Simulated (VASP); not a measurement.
GaN, 4 atoms in the cell. The structure is hexagonal, space group P6_3mc (No. 186). The conventional cell has a = 3.180 Å, b = 3.180 Å, c = 5.166 Å, α = 90.00°, β = 90.00°, γ = 120.00°. Within 2.6 Å of Ga (site symmetry 3m) lie 4 N at 1.94 to 1.95 Å. N (site symmetry 3m) has 4 Ga at 1.94 to 1.95 Å within 2.6 Å. 

* Program: VASP 6.6.1
* Task: single point
* Functional: PBE
* Potentials or basis: VASP PAW PBE potentials, release 64 (Ga_d, N)
* Cutoff: 600 eV
* k mesh: 6 × 6 × 2
* Occupations: gaussian, width 0.01 eV
* Spin: no spin polarisation
* Dipole correction: no
* Further INCAR settings: ALGO = Normal; EDIFF = 1e-06; NBANDS = 26

Potentials or basis: VASP PAW PBE potentials, release 64 (Ga_d, N).

Launch:

```sh
$ cat potpaw_PBE.64/Ga_d/POTCAR potpaw_PBE.64/N/POTCAR > POTCAR
$ mpirun -np 1 vasp_std > vasp.out
```

Hardware: 1 thread of Intel Xeon 8481C (shared host).

Q: Estimate the wall time of this run.

A: Wall time 23 s on 1 thread of Intel Xeon 8481C (shared host), peak memory 0.18 GiB. Counts: scf iterations 15, k points 14.
